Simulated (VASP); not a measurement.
# TiS2 (m.b) in VASP: single point with PBEsol+D3(BJ)

Aim: the single point of TiS2 (m.b) with PBEsol+D3(BJ).

All numbers are computed with VASP 6.6.1; they aren't measurements. Logs are shortened: lines on timing, memory, paths and dates and some standing lists are left out, and cuts for length are marked.

### 1 The cell of the first run

The cell holds a slab with vacuum, 3 atoms: a = 3.280 Å, b = 3.280 Å, c = 24.420 Å, α = 90.00°, β = 90.00°, γ = 120.00°.

### 2 Single point, PBEsol+D3(BJ)

File INCAR:

```
SYSTEM = TiS2
ALGO = Normal ; DIPOL = 0.5 0.5 0.623
EDIFF = 1E-6 ; ENCUT = 400
GGA = PS ; GGA_COMPAT = .FALSE.
IDIPOL = 3 ; ISIF = 2
ISMEAR = 0 ; IVDW = 12
LASPH = .TRUE. ; LCHARG = .TRUE.
LDIPOL = .TRUE. ; LELF = .TRUE.
LREAL = .FALSE. ; LVACPOTAV = .TRUE.
LVHAR = .TRUE. ; LWAVE = .FALSE.
NBANDS = 19 ; NELM = 120
NELMDL = -8 ; PREC = Accurate
SIGMA = 0.04
```

File KPOINTS:

```
k-points
0
G
  12 12 1
  0 0 0
```

File POSCAR:

```
TiS2
1.0
    3.2803623925      0.0000000000      0.0000000000
   -1.6401811963      2.8408771656      0.0000000000
    0.0000000000      0.0000000000     24.4200000000
S Ti
2 1
Direct
    0.0000000000      0.0000000000      0.5634435037
    0.6666666667      0.3333333333      0.6819860373
    0.3333333333      0.6666666667      0.6224971095
```

Potentials or basis: VASP PAW PBE potentials, release 64 (S, Ti_sv).

Launch:

```
cat potpaw_PBE.64/S/POTCAR potpaw_PBE.64/Ti_sv/POTCAR > POTCAR
mpirun -np 1 vasp_std > vasp.out
```

OUTCAR:

```text
SYSTEM = TiS2
   EDIFF = 1E-6
   ENCUT = 400
   GGA = PS
   ISIF = 2
   ISMEAR = 0
   IVDW = 12
   LASPH = .TRUE.
   LREAL = .FALSE.
   NELM = 120
   NELMDL = -8
   PREC = Accurate
 IVDW          = 12

 ion  position               nearest neighbor table
   1  0.000  0.000  0.563-   3 2.38   3 2.38   3 2.38
   2  0.667  0.333  0.682-   3 2.39   3 2.39   3 2.39
   3  0.333  0.667  0.622-   1 2.38   1 2.38   1 2.38   2 2.39   2 2.39   2 2.39

  LATTYP: Found a hexagonal cell.
 ALAT       =     3.2803623925
 C/A-ratio  =     7.4442994639

  Lattice vectors:

 A1 = (   3.2803623925,   0.0000000000,   0.0000000000)
 A2 = (  -1.6401811963,   2.8408771656,   0.0000000000)
 A3 = (   0.0000000000,   0.0000000000,  24.4200000000)

Analysis of symmetry for initial positions (statically):
=====================================================================
 Subroutine PRICEL returns:
 Original cell was already a primitive cell.

 Routine SETGRP: Setting up the symmetry group for a
 hexagonal supercell.

 Subroutine GETGRP returns: Found  6 space group operations
 (whereof  6 operations were pure point group operations)
 out of a pool of 24 trial point group operations.

The static configuration has the point symmetry C_3v.

Analysis of symmetry for dynamics (positions and initial velocities):
=====================================================================
 Subroutine PRICEL returns:
 Original cell was already a primitive cell.

 Routine SETGRP: Setting up the symmetry group for a
 hexagonal supercell.

 Subroutine GETGRP returns: Found  6 space group operations
 (whereof  6 operations were pure point group operations)
 out of a pool of 24 trial point group operations.

The dynamic configuration has the point symmetry C_3v.

 Subroutine INISYM returns: Found  6 space group operations
 (whereof  6 operations are pure point group operations),
 and found     1 'primitive' translations

----------------------------------------------------------------------------------------

                                     Primitive cell

  volume of cell :     227.5726

  direct lattice vectors                    reciprocal lattice vectors
     3.280362392  0.000000000  0.000000000     0.304844368  0.176001978  0.000000000
    -1.640181196  2.840877166  0.000000000     0.000000000  0.352003956  0.000000000
     0.000000000  0.000000000 24.420000000     0.000000000  0.000000000  0.040950041

  length of vectors
     3.280362392  3.280362393 24.420000000     0.352003956  0.352003956  0.040950041

  position of ions in fractional coordinates (direct lattice)
     0.000000000  0.000000000  0.563443504
     0.666666667  0.333333333  0.681986037
     0.333333333  0.666666667  0.622497110

  ion indices of the primitive-cell ions
   primitive index   ion index
                 1           1
                 2           2
                 3           3

----------------------------------------------------------------------------------------

 KPOINTS: k-points

Automatic generation of k-mesh.
 Grid dimensions read from file:
 generate k-points for:   12   12    1

 Generating k-lattice:

  Cartesian coordinates                     Fractional coordinates (reciprocal lattice)
     0.025403697  0.014666831  0.000000000     0.083333333  0.000000000  0.000000000
     0.000000000  0.029333663  0.000000000     0.000000000  0.083333333  0.000000000
     0.000000000  0.000000000  0.040950041     0.000000000  0.000000000  1.000000000

  Length of vectors
     0.029333663  0.029333663  0.040950041

  Shift w.r.t. Gamma in fractional coordinates (k-lattice)
     0.000000000  0.000000000  0.000000000

 Subroutine IBZKPT returns following result:
 ===========================================

 Found     19 irreducible k-points:

 Following reciprocal coordinates:
            Coordinates               Weight
  0.000000  0.000000  0.000000      1.000000
  0.083333 -0.000000  0.000000      6.000000
  0.166667  0.000000  0.000000      6.000000
  0.250000  0.000000  0.000000      6.000000
  0.333333  0.000000  0.000000      6.000000
  0.416667 -0.000000  0.000000      6.000000
[... 11 lines left out ...]
  0.333333  0.250000  0.000000     12.000000
  0.333333  0.333333  0.000000      2.000000
   k-points           NKPTS =     19   k-points in BZ     NKDIM =     19   number of bands    NBANDS=     19
   number of dos      NEDOS =    301   number of ions     NIONS =      3
   total plane-waves  NPLWV =  92160
   dimension x,y,z NGX =    24 NGY =   24 NGZ =  160
   dimension x,y,z NGXF=    48 NGYF=   48 NGZF=  320
   ions per type =               2   1
   NGX,Y,Z   is equivalent  to a cutoff of  12.16, 12.16, 10.89 a.u.
   NGXF,Y,Z  is equivalent  to a cutoff of  24.33, 24.33, 21.78 a.u.
 SYSTEM =  TiS2
   PREC   = accura    normal or accurate (medium, high low for compatibility)
   ISTART =      0    job   : 0-new  1-cont  2-samecut
   ICHARG =      2    charge: 1-file 2-atom 10-const
   ISPIN  =      1    spin polarized calculation?
   LNONCOLLINEAR =      F non collinear calculations
   LSORBIT =      F    spin-orbit coupling
   LASPH  =      T    aspherical Exc in radial PAW
   ENCUT  =  400.0 eV  29.40 Ry    5.42 a.u.   5.35  5.35 39.82*2*pi/ulx,y,z
   NELM   =    120;   NELMIN=  2; NELMDL= -8     # of ELM steps
   EDIFF  = 0.1E-05   stopping-criterion for ELM
   LREAL  =      F    real-space projection
   EDIFFG = 0.1E-04   stopping-criterion for IOM
   NSW    =      0    number of steps for IOM
   IBRION =     -1    ionic relax: 0-MD 1-quasi-New 2-CG
   NFREE  =      0    steps in history (QN), initial steepest desc. (CG)
   ISIF   =      2    stress and relaxation
   ISYM   =      2    0-nonsym 1-usesym 2-fastsym
   POTIM  = 0.5000    time-step for ionic-motion
   TEBEG  =    0.0;   TEEND  =   0.0 temperature during run
   PSTRESS=    0.0 pullay stress
   NELECT =      24.0000    total number of electrons
   NUPDOWN=      -1.0000    fix difference up-down
   EMIN   =  10.00;   EMAX   =-10.00  energy-range for DOS
   EFERMI =   0.00;   METHOD = LEGACY
   ISMEAR =     0;   SIGMA  =   0.04  broadening in eV -4-tet -1-fermi 0-gaus
   EFERMI_NEDOS =   21; number of points for ismear=-14 and -15
   IALGO  =     38    algorithm
   IMIX   =      4    mixing-type and parameters
     AMIX     =   0.40;   BMIX     =  1.00
     AMIX_MAG =   1.60;   BMIX_MAG =  1.00
  volume/ion in A,a.u.               =      75.86       511.91
  Fermi-wavevector in a.u.,A,eV,Ry     =   0.773461  1.461630  8.139582  0.598242
  Thomas-Fermi vector in A             =   1.875311
   LORBIT       =      0    0 simple, 1 ext, 2 COOP (PROOUT), +10 PAW based schemes
   GGA     = PS    functional components
   LHFCALC =     F    Hartree Fock is set to
   AEXX    =    0.0000 exact exchange contribution
   IVDW    =    12    specifies the selected vdW correction
   LEPSILON=     F    determine dielectric tensor
   LRPA    =     F    only Hartree local field effects (RPA)
 non-spin polarized calculation
 Gauss-broadening in eV      SIGMA  =   0.04
  energy-cutoff  :      400.00
  volume of cell :      227.57
 maximum number of plane-waves:      4183
 NGX is ok and might be reduce to    24
   NGX = 11   NGY = 11   NGZ = 79

 dipolmoment           0.000000      0.000000     -0.000141 electrons x Angstroem

 number of electron      23.9999996 magnetization

 dipolmoment           0.000000      0.000000      0.001463 electrons x Angstroem

 Free energy of the ion-electron system (eV)
  ---------------------------------------------------
  ext. energy  EPLUGINS =         0.00000000
  ---------------------------------------------------
  free energy    TOTEN  =       -21.03750678 eV

  energy without entropy =      -21.03682716  energy(sigma->0) =      -21.03716697

 E-fermi :  -2.9820     XC(G=0):  -2.9052

 val. band max:       -2.9885961120   @ k =   0.5000   0.0000   0.0000
 cond. band min:      -2.9323560805   @ k =   0.4167  -0.0000   0.0000
 fundamental gap:      0.0562400315
 Fermi energy:        -2.9819587235

 k-point     1 :       0.0000    0.0000    0.0000
  band No.  band energies     occupation
      1     -60.0616      2.00000
      2     -36.4363      2.00000
      3     -36.3481      2.00000
      4     -36.3481      2.00000
      5     -16.7478      2.00000
      6     -15.5139      2.00000
[... 11 lines left out ...]
     18       2.3567      0.00000
     19       2.5115      0.00000

 k-point     2 :       0.0833   -0.0000    0.0000
  band No.  band energies     occupation
      1     -60.0602      2.00000
      2     -36.4335      2.00000
      3     -36.3617      2.00000
      4     -36.3511      2.00000
      5     -16.6536      2.00000
      6     -15.4765      2.00000
[... 11 lines left out ...]
     18       2.5051      0.00000
     19       2.6476      0.00000

 k-point     3 :       0.1667    0.0000    0.0000
  band No.  band energies     occupation
      1     -60.0563      2.00000
      2     -36.4260      2.00000
      3     -36.3985      2.00000
      4     -36.3594      2.00000
      5     -16.3835      2.00000
      6     -15.3712      2.00000
[... 11 lines left out ...]
     18       2.8995      0.00000
     19       3.0389      0.00000

 k-point     4 :       0.2500    0.0000    0.0000
  band No.  band energies     occupation
      1     -60.0511      2.00000
      2     -36.4489      2.00000
      3     -36.4152      2.00000
      4     -36.3707      2.00000
      5     -15.9786      2.00000
      6     -15.2173      2.00000
[... 297 lines left out ...]
     18       4.6723      0.00000
     19       4.8793      0.00000

 k-point    18 :       0.3333    0.2500    0.0000
  band No.  band energies     occupation
      1     -60.0385      2.00000
      2     -36.5107      2.00000
      3     -36.4528      2.00000
      4     -36.3907      2.00000
      5     -14.8247      2.00000
      6     -14.7448      2.00000
[... 11 lines left out ...]
     18       4.7394      0.00000
     19       4.9799      0.00000

 k-point    19 :       0.3333    0.3333    0.0000
  band No.  band energies     occupation
      1     -60.0378      2.00000
      2     -36.4861      2.00000
      3     -36.4856      2.00000
      4     -36.3894      2.00000
      5     -14.7487      2.00000
      6     -14.7156      2.00000
[... 11 lines left out ...]
     18       4.7616      0.00000
     19       5.5055      0.00000

------------------------ aborting loop because EDIFF is reached ----------------------------------------

 Edisp (eV)   -0.66221

 E8    (eV) :    -0.4342

  FORCE on cell =-STRESS in cart. coord.  units (eV):
  Direction    XX          YY          ZZ          XY          YZ          ZX
  --------------------------------------------------------------------------------------
  -------------------------------------------------------------------------------------
  Total       0.75231     0.75231     0.00974    -0.00000     0.00000     0.00000
  in kB       5.29649     5.29649     0.06857    -0.00000     0.00000     0.00000
  external pressure =        3.55 kB  Pullay stress =        0.00 kB

 VOLUME and BASIS-vectors are now :
 -----------------------------------------------------------------------------
  energy-cutoff  :      400.00
  volume of cell :      227.57
      direct lattice vectors                 reciprocal lattice vectors
     3.280362392  0.000000000  0.000000000     0.304844368  0.176001978  0.000000000
    -1.640181196  2.840877166  0.000000000     0.000000000  0.352003956  0.000000000
     0.000000000  0.000000000 24.420000000     0.000000000  0.000000000  0.040950041

 POSITION                                       TOTAL-FORCE (eV/Angst)
 -----------------------------------------------------------------------------------
      0.00000      0.00000     13.75929        -0.000000     -0.000000     -0.082268
      1.64018      0.94696     16.65410         0.000000     -0.000000     -0.006372
     -0.00000      1.89392     15.20138        -0.000000      0.000000      0.088640
 -----------------------------------------------------------------------------------
    total drift:                                0.000000     -0.000000     -0.001262

  FREE ENERGIE OF THE ION-ELECTRON SYSTEM (eV)
  ---------------------------------------------------
  free  energy   TOTEN  =       -21.6997216803 eV

  energy  without entropy=      -21.6990420596  energy(sigma->0) =      -21.69938187

 vacuum level on the upper side and lower side of the slab         2.787         2.759
```

Wall time 1.7 min (1 thread of Intel Xeon Platinum 8375C at 2.90GHz (Ice Lake), shared host); peak memory 0.31 GiB.

What came out:

```
Free energy                : -21.6997 eV
Largest force              : 0.089 eV/Å
Band gap on the k mesh     : zero (band 12 reaches -2.55 eV, above the bottom of band 13 at -2.99 eV)
Dispersion energy per atom : -0.221 eV
```

Forces on the atoms (eV/Å):
```
S    0.000  0.000 -0.082
S    0.000  0.000 -0.006
Ti   0.000  0.000  0.089
```

Caveat: the PAW data sets were made with another functional, which shifts forces and pressure a little.
